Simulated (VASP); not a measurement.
# MgS (Cmmm) in VASP: single point with PBE

Aim: the single point of MgS with PBE.

All numbers are computed with VASP 6.6.1; they aren't measurements. Logs are shortened: lines on timing, memory, paths and dates and some standing lists are left out, and cuts for length are marked.

### 1 The cell of the first run

Symmetry: Cmmm, No. 65, orthorhombic system. The conventional cell has a = 3.540 Å, b = 7.943 Å, c = 3.479 Å, α = 90.00°, β = 90.00°, γ = 90.00°. Within 3.3 Å of Mg (site symmetry mmm) lie 4 S at 2.48 Å. Within 3.3 Å of S (site symmetry mmm) lie 4 Mg at 2.48 Å.

### 2 Single point, PBE

Contents of INCAR:

```
SYSTEM = MgS
  ALGO = Normal
  EDIFF = 1E-6
  ENCUT = 600
  GGA = PE
  GGA_COMPAT = .False.
  ISIF = 2
  ISMEAR = 0
  LASPH = .True.
  LCHARG = .False.
  LREAL = .False.
  LWAVE = .False.
  NBANDS = 11
  NELM = 120
  PREC = Accurate
  SIGMA = 0.02
```

Contents of KPOINTS:

```
k-points
0
Gamma
  8 8 8
  0 0 0
```

Contents of POSCAR:

```
MgS
1.0
    1.7702002386     -3.9715850648      0.0000000000
    1.7702002386      3.9715850648      0.0000000000
    0.0000000000      0.0000000000      3.4794970403
Mg S
1 1
Direct
    0.5000000000      0.5000000000      0.5000000000
    0.0000000000      0.0000000000      0.0000000000
```

Potentials or basis: VASP PAW PBE potentials, release 64 (Mg, S).

Run with:

```sh
> cat potpaw_PBE.64/Mg/POTCAR potpaw_PBE.64/S/POTCAR > POTCAR
> mpirun -np 1 vasp_std > vasp.out
```

OUTCAR:

```text
SYSTEM = MgS
   EDIFF = 1E-6
   ENCUT = 600
   GGA = PE
   ISIF = 2
   ISMEAR = 0
   LASPH = .True.
   LREAL = .False.
   NELM = 120
   PREC = Accurate

 ion  position               nearest neighbor table
   1  0.500  0.500  0.500-   2 2.48   2 2.48   2 2.48   2 2.48
   2  0.000  0.000  0.000-   1 2.48   1 2.48   1 2.48   1 2.48

  LATTYP: Found a base centered orthorhombic cell.
 ALAT       =     3.5404004772
 B/A-ratio  =     2.2435795557
 C/A-ratio  =     0.9827975854

  Lattice vectors:

 A1 = (   1.7702002386,  -3.9715850648,   0.0000000000)
 A2 = (   1.7702002386,   3.9715850648,   0.0000000000)
 A3 = (   0.0000000000,   0.0000000000,   3.4794970403)

Analysis of symmetry for initial positions (statically):
=====================================================================
 Subroutine PRICEL returns:
 Original cell was already a primitive cell.

 Routine SETGRP: Setting up the symmetry group for a
 base centered orthorhombic supercell.

 Subroutine GETGRP returns: Found  8 space group operations
 (whereof  8 operations were pure point group operations)
 out of a pool of  8 trial point group operations.

The static configuration has the point symmetry D_2h.

Analysis of symmetry for dynamics (positions and initial velocities):
=====================================================================
 Subroutine PRICEL returns:
 Original cell was already a primitive cell.

 Routine SETGRP: Setting up the symmetry group for a
 base centered orthorhombic supercell.

 Subroutine GETGRP returns: Found  8 space group operations
 (whereof  8 operations were pure point group operations)
 out of a pool of  8 trial point group operations.

The dynamic configuration has the point symmetry D_2h.

 Subroutine INISYM returns: Found  8 space group operations
 (whereof  8 operations are pure point group operations),
 and found     1 'primitive' translations

----------------------------------------------------------------------------------------

                                     Primitive cell

  volume of cell :      48.9252

  direct lattice vectors                    reciprocal lattice vectors
     1.770200239 -3.971585065  0.000000000     0.282453922 -0.125894320  0.000000000
     1.770200239  3.971585065  0.000000000     0.282453922  0.125894320  0.000000000
     0.000000000  0.000000000  3.479497040     0.000000000  0.000000000  0.287397859

  length of vectors
     4.348229158  4.348229158  3.479497040     0.309240356  0.309240356  0.287397859

  position of ions in fractional coordinates (direct lattice)
     0.500000000  0.500000000  0.500000000
     0.000000000  0.000000000  0.000000000

  ion indices of the primitive-cell ions
   primitive index   ion index
                 1           1
                 2           2

----------------------------------------------------------------------------------------

 KPOINTS: k-points

Automatic generation of k-mesh.
 Grid dimensions read from file:
 generate k-points for:    8    8    8

 Generating k-lattice:

  Cartesian coordinates                     Fractional coordinates (reciprocal lattice)
     0.035306740 -0.015736790  0.000000000     0.125000000  0.000000000  0.000000000
     0.035306740  0.015736790  0.000000000     0.000000000  0.125000000  0.000000000
     0.000000000  0.000000000  0.035924732     0.000000000  0.000000000  0.125000000

  Length of vectors
     0.038655044  0.038655044  0.035924732

  Shift w.r.t. Gamma in fractional coordinates (k-lattice)
     0.000000000  0.000000000  0.000000000

 Subroutine IBZKPT returns following result:
 ===========================================

 Found    105 irreducible k-points:

 Following reciprocal coordinates:
            Coordinates               Weight
  0.000000  0.000000  0.000000      1.000000
  0.125000  0.000000  0.000000      4.000000
  0.250000  0.000000  0.000000      4.000000
  0.375000  0.000000  0.000000      4.000000
  0.500000  0.000000  0.000000      2.000000
  0.125000  0.125000  0.000000      2.000000
[... 16 lines left out ...]
  0.125000  0.000000  0.125000      8.000000
  0.250000  0.000000  0.125000      8.000000
 [... further k-points ...]
   k-points           NKPTS =    105   k-points in BZ     NKDIM =    105   number of bands    NBANDS=     11
   number of dos      NEDOS =    301   number of ions     NIONS =      2
   total plane-waves  NPLWV =  36288
   dimension x,y,z NGX =    36 NGY =   36 NGZ =   28
   dimension x,y,z NGXF=    72 NGYF=   72 NGZF=   56
   ions per type =               1   1
   NGX,Y,Z   is equivalent  to a cutoff of  13.76, 13.76, 13.38 a.u.
   NGXF,Y,Z  is equivalent  to a cutoff of  27.53, 27.53, 26.76 a.u.
 SYSTEM =  MgS
   PREC   = accura    normal or accurate (medium, high low for compatibility)
   ISTART =      0    job   : 0-new  1-cont  2-samecut
   ICHARG =      2    charge: 1-file 2-atom 10-const
   ISPIN  =      1    spin polarized calculation?
   LNONCOLLINEAR =      F non collinear calculations
   LSORBIT =      F    spin-orbit coupling
   LASPH  =      T    aspherical Exc in radial PAW
   ENCUT  =  600.0 eV  44.10 Ry    6.64 a.u.   8.68  8.68  6.95*2*pi/ulx,y,z
   NELM   =    120;   NELMIN=  2; NELMDL= -5     # of ELM steps
   EDIFF  = 0.1E-05   stopping-criterion for ELM
   LREAL  =      F    real-space projection
   EDIFFG = 0.1E-04   stopping-criterion for IOM
   NSW    =      0    number of steps for IOM
   IBRION =     -1    ionic relax: 0-MD 1-quasi-New 2-CG
   NFREE  =      0    steps in history (QN), initial steepest desc. (CG)
   ISIF   =      2    stress and relaxation
   ISYM   =      2    0-nonsym 1-usesym 2-fastsym
   POTIM  = 0.5000    time-step for ionic-motion
   TEBEG  =    0.0;   TEEND  =   0.0 temperature during run
   PSTRESS=    0.0 pullay stress
   NELECT =       8.0000    total number of electrons
   NUPDOWN=      -1.0000    fix difference up-down
   EMIN   =  10.00;   EMAX   =-10.00  energy-range for DOS
   EFERMI =   0.00;   METHOD = LEGACY
   ISMEAR =     0;   SIGMA  =   0.02  broadening in eV -4-tet -1-fermi 0-gaus
   EFERMI_NEDOS =   21; number of points for ismear=-14 and -15
   IALGO  =     38    algorithm
   IMIX   =      4    mixing-type and parameters
     AMIX     =   0.40;   BMIX     =  1.00
     AMIX_MAG =   1.60;   BMIX_MAG =  1.00
  volume/ion in A,a.u.               =      24.46       165.08
  Fermi-wavevector in a.u.,A,eV,Ry     =   0.895215  1.691711 10.903839  0.801410
  Thomas-Fermi vector in A             =   2.017518
   LORBIT       =      0    0 simple, 1 ext, 2 COOP (PROOUT), +10 PAW based schemes
   GGA     = PE    functional components
   LHFCALC =     F    Hartree Fock is set to
   AEXX    =    0.0000 exact exchange contribution
   IVDW    =     0    specifies the selected vdW correction
   LEPSILON=     F    determine dielectric tensor
   LRPA    =     F    only Hartree local field effects (RPA)
 non-spin polarized calculation
 Gauss-broadening in eV      SIGMA  =   0.02
  energy-cutoff  :      600.00
  volume of cell :       48.93
 maximum number of plane-waves:      1654
   NGX = 17   NGY = 17   NGZ = 13

 number of electron       8.0000001 magnetization

 Free energy of the ion-electron system (eV)
  ---------------------------------------------------
  ext. energy  EPLUGINS =         0.00000000
  ---------------------------------------------------
  free energy    TOTEN  =        -7.77475047 eV

  energy without entropy =       -7.77475047  energy(sigma->0) =       -7.77475047

 E-fermi :   1.5300     XC(G=0):  -8.0553

 val. band max:        1.3707767122   @ k =   0.1250   0.1250   0.5000
 cond. band min:       3.4297504715   @ k =   0.0000   0.0000   0.0000
 fundamental gap:      2.0589737593
 Fermi energy:         1.5299564251

 k-point     1 :       0.0000    0.0000    0.0000
  band No.  band energies     occupation
      1     -10.5682      2.00000
      2       0.5301      2.00000
      3       0.7544      2.00000
      4       0.8189      2.00000
      5       3.4298      0.00000
      6       7.1550      0.00000
      7       8.0653      0.00000
      8      10.5082      0.00000
      9      11.1631      0.00000
     10      13.4597      0.00000
     11      14.0768      0.00000

 k-point     2 :       0.1250    0.0000    0.0000
  band No.  band energies     occupation
      1     -10.4672      2.00000
      2      -0.0876      2.00000
      3       0.4987      2.00000
      4       0.8749      2.00000
      5       4.0402      0.00000
      6       7.5925      0.00000
      7       8.3189      0.00000
      8       9.1302      0.00000
      9      12.2439      0.00000
     10      12.7528      0.00000
     11      14.0466      0.00000

 k-point     3 :       0.2500    0.0000    0.0000
  band No.  band energies     occupation
      1     -10.2015      2.00000
      2      -1.4616      2.00000
      3       0.4383      2.00000
      4       1.0170      2.00000
      5       4.9647      0.00000
      6       7.0954      0.00000
      7       8.4126      0.00000
      8      10.5705      0.00000
      9      10.8593      0.00000
     10      13.3924      0.00000
     11      14.1134      0.00000
[... 267 lines left out ...]
 k-point    23 :       0.1250    0.0000    0.1250
  band No.  band energies     occupation
      1     -10.3702      2.00000
      2      -0.1745      2.00000
      3       0.1766      2.00000
      4       0.5913      2.00000
      5       4.5554      0.00000
      6       8.2748      0.00000
      7       8.4806      0.00000
      8       9.2855      0.00000
      9      11.1755      0.00000
     10      11.7361      0.00000
     11      14.2940      0.00000

 k-point    24 :       0.2500    0.0000    0.1250
  band No.  band energies     occupation
      1     -10.1108      2.00000
      2      -1.3730      2.00000
      3       0.2419      2.00000
      4       0.5497      2.00000
      5       5.3617      0.00000
      6       7.3229      0.00000
      7       9.0310      0.00000
      8       9.8821      0.00000
      9      10.7287      0.00000
     10      11.8038      0.00000
     11      15.0710      0.00000

 [... further k-points ...]

------------------------ aborting loop because EDIFF is reached ----------------------------------------

  FORCE on cell =-STRESS in cart. coord.  units (eV):
  Direction    XX          YY          ZZ          XY          YZ          ZX
  --------------------------------------------------------------------------------------
  -------------------------------------------------------------------------------------
  Total       -0.0628794     -0.0049484     -0.0520401      0.0000000      0.0000000      0.0000000
  in kB       -2.0591433     -0.1620492     -1.7041832      0.0000000      0.0000000      0.0000000
  external PRESSURE =      -1.3084586 kB  Pullay stress =       0.0000000 kB

 VOLUME and BASIS-vectors are now :
 -----------------------------------------------------------------------------
  energy-cutoff  :      600.00
  volume of cell :       48.93
      direct lattice vectors                 reciprocal lattice vectors
     1.770200239 -3.971585065  0.000000000     0.282453922 -0.125894320  0.000000000
     1.770200239  3.971585065  0.000000000     0.282453922  0.125894320  0.000000000
     0.000000000  0.000000000  3.479497040     0.000000000  0.000000000  0.287397859

 POSITION                                       TOTAL-FORCE (eV/Angst)
 -----------------------------------------------------------------------------------
      1.77020      0.00000      1.73975         0.000000      0.000000      0.000000
      0.00000      0.00000      0.00000         0.000000      0.000000      0.000000
 -----------------------------------------------------------------------------------
    total drift:                               -0.000000      0.000000     -0.000000

  FREE ENERGIE OF THE ION-ELECTRON SYSTEM (eV)
  ---------------------------------------------------
  free  energy   TOTEN  =        -7.7747504691 eV

  energy  without entropy=       -7.7747504691  energy(sigma->0) =       -7.77475047
```

Run time: 48 s. Hardware: 1 thread of Intel Xeon 8481C, shared host; peak memory 0.23 GiB.

What came out:

| Quantity | Value |
| --- | --- |
| Free energy | -7.7748 eV |
| Pressure | -0.1 GPa |
| Band gap on the k mesh | 2.06 eV (least direct gap 2.43 eV) |

Stress tensor (GPa, compression positive):
```
-0.21  0.00  0.00
 0.00 -0.02  0.00
 0.00  0.00 -0.17
```

A k mesh can miss the band edges.
